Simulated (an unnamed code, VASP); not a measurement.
BaAl2Os in VASP and in the unnamed code

Contents of INCAR:

```
SYSTEM = BaAl2Os
  PREC = Accurate
  ENCUT = 600
  EDIFF = 1E-6
  ISMEAR = 0
  SIGMA = 0.1
  LREAL = .False.
  LASPH = .True.
  NELM = 60
  ALGO = Normal
  ISIF = 3
  LWAVE = .False.
  LCHARG = .False.
  GGA = PE
  IBRION = 2
  NSW = 90
  EDIFFG = -0.04
```

KPOINTS

```
regular mesh
0
Gamma
  6 6 6
  0 0 0
```

Contents of POSCAR:

```
BaAl2Os
1.0
    1.8681980580      1.0786046517      6.5740472107
   -1.8681980580      1.0786046517      6.5740472107
    0.0000000000     -2.1572093035      6.5740472107
Ba Al Os
1 2 1
Direct
    0.0000000000      0.0000000000      0.0000000000
    0.2220000000      0.2220000000      0.2220000000
    0.7780000000      0.7780000000      0.7780000000
    0.5000000000      0.5000000000      0.5000000000
```

Input for the unnamed code:

```yaml
crystal:
  lattice:
    - [1.868198058, 1.0786046517, 6.5740472107]
    - [-1.868198058, 1.0786046517, 6.5740472107]
    - [0.0, -2.1572093035, 6.5740472107]
  atoms:
    - { symbol: Ba, position: [0.0, 0.0, 0.0] }
    - { symbol: Al, position: [0.222, 0.222, 0.222] }
    - { symbol: Al, position: [0.778, 0.778, 0.778] }
    - { symbol: Os, position: [0.5, 0.5, 0.5] }
basis:
  ecutwfc: 420
kpoints:
  mp_grid: { grid: [6, 6, 6] }
hamiltonian:
  xc: pbe
scf:
  occupations: { method: gaussian, width: 0.1 }
  lower_state_search: "off"
output:
  forces: true
  stress: true
  eigenvalues: true
relax:
  adjacent_minimum: "off"
  f_tol: 0.04
  max_steps: 70
  cell: { stress_tol: 0.4 }
```

Alike in both runs: task relaxation of cell and atoms; functional PBE; k mesh 6 × 6 × 6; occupations gaussian, width 0.1 eV; no spin polarisation.

|  | VASP | unnamed code |
| --- | --- | --- |
| version | VASP 6.6.1 | unnamed code |
| potentials or method | VASP PAW PBE potentials, release 64 (Ba_sv, Al, Os), cutoff 600 eV | scalar-relativistic, plane waves, PAW |
| valence electrons in the cell | 24 | 32 |

```tsv
	VASP	unnamed code	unnamed code less VASP
gap on the k mesh at the Fermi level, each at its own relaxed structure (eV)	none	none	-
relaxed volume (Å³/atom)	24.80	24.64	-0.156
relaxed length of the cell vector where the two differ most in proportion (Å)	6.555	6.535	-0.0201
```

A gap of «none» marks a metal or a gap that the smearing closes. VASP's potentials hold 24 valence electrons a cell and the unnamed code's 32, so a difference there can come from the potentials and not from the codes.

Spin-orbit coupling is off throughout. Noted on VASP's run: the volume moved by over 15 %.

Cost of the runs:

|  | VASP | unnamed code |
| --- | --- | --- |
| wall time | not given | 45 s |
| run on | 1 core | 1 thread |
| processor | AMD EPYC 9R45 (Zen 5) | Arm Neoverse V1 |
| launch command | `mpirun -np 1 vasp_std > vasp.out` | `dft run input.yaml --threads 1 --pin off --max-ram 2560MiB --backend cpu --events-out ev --progress --plain --runs-dir out` |

Each time is that of a single run on a shared host, so it is rough. The unnamed code's time covers its whole relaxation, of 10 steps. The unnamed code was a development build. These times show the scale of the cost.
